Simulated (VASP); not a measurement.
Runs of VASP 6.6.1 on MgO. The structure is that of space group P-6m2 (No. 187), or close to it. The cells are those of the table. 

```tsv
level	cell	share of exact exchange	screening parameter	gap on the mesh (eV)	pressure (GPa)
PBE-based screened hybrid with 25 % exact exchange	a = 2.901, b = 2.901, c = 2.646 Å, angles 90.0, 90.0, 120.0°, 2 atoms	0.25	0.3 1/Å	4.66	-0.3
PBEsol-based global hybrid with 25 % exact exchange	a = 2.880, b = 2.880, c = 2.629 Å, angles 90.0, 90.0, 120.0°, 2 atoms	0.25	-	(b)	-0.3
PBE-based screened hybrid with 25 % exact exchange	a = 2.938, b = 2.938, c = 2.680 Å, angles 90.0, 90.0, 120.0°, 2 atoms	0.25	0.3 1/Å	4.33	-5.8
B3LYP	a = 2.938, b = 2.938, c = 2.680 Å, angles 90.0, 90.0, 120.0°, 2 atoms	0.2	-	5.16	-3.7
HSE06	a = 2.900, b = 2.900, c = 2.645 Å, angles 90.0, 90.0, 120.0°, 2 atoms	0.25	0.2079 1/Å	(a)	-0.3
```

Alike in all rows: task single point; potentials or basis VASP PAW PBE potentials, release 64 (Mg, O); no spin polarisation; k mesh 5 × 5 × 5; cutoff (eV) 520; smearing fermi-dirac 0.05 eV.

Task: Fill in the values left out.

Result: (a) 4.91; (b) 5.80.

Caveats: all runs use coarse meshes; the PAW data sets were made with another functional, which shifts forces and pressure a little.

A k mesh can miss the band edges.

Time and hardware: 5 timed runs behind this (inputs of 2 atoms) needed 2.4 to 3.3 min of wall time each (median 2.8 min), on one MPI rank of AMD EPYC 7R13 (Zen 3). Of these: B3LYP single point, 2.4 min; HSE06 single point, 3.3 min. Launch command: `mpirun -np 1 vasp_std > vasp.out`. The times give a sense of scale, and aren't a controlled comparison. The hosts were shared with other jobs, which can slow a run.
